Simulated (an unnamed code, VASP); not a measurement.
## PtSe2: VASP beside the unnamed code

```
Pt Se
1.0
     3.73982    0.00000    0.00000
    -1.86991    3.23877    0.00000
     0.00000    0.00000   30.06206
Pt Se
1 2
Direct
  0.00000 0.00000 0.29938
  0.33333 0.66667 0.34257
  0.66667 0.33333 0.25619
```

Change from the starting cell: hydrostatic strain +1.0%.

Alike in both runs: task single point; functional PBE; k mesh 12 × 12 × 1; occupations fermi-dirac, width 0.02 eV; no spin polarisation.

```csv
,VASP,unnamed code
version,VASP 6.6.1,unnamed code
potentials or method,"VASP PAW PBE potentials, release 64 (Pt, Se)","plane waves, PAW"
plane-wave cutoff (eV),520,420
valence electrons in the cell,22,50
```

VASP gave:

```
gap on the k mesh at the Fermi level (eV) : 1.41
rms of the force components (eV/Å)        : 0.076
```

Q: Estimate the unnamed code's values.

A: gap on the k mesh at the Fermi level (eV): 1.42; rms of the force components (eV/Å): 0.077.

Atom by atom the forces differ by 0.001 eV/Å (rms over components). With one functional, cell and mesh, what is left measures potentials, basis and numerics. VASP's potentials hold 22 valence electrons a cell and the unnamed code's 50, so a difference there can come from the potentials and not from the codes. The unnamed code's warnings: xc potential rough in thin density.

Neither program's run includes spin-orbit coupling.

Run times:

|  | VASP | unnamed code |
| --- | --- | --- |
| wall time | not given | 5.6 s |
| run on | 1 core | 2 threads |
| processor | AMD EPYC 9R45 (Zen 5) | AMD EPYC 7R13 (Zen 3) |
| launch command | `mpirun -np 1 vasp_std > vasp.out` | `dft run input.yaml --threads 2 --pin off --max-ram 20275MiB --backend cpu --events-out ev --progress --plain --runs-dir out` |

Each time is that of a single run on a shared host, so it is rough. A run may also have computed things that aren't shown. The unnamed code was a development build.
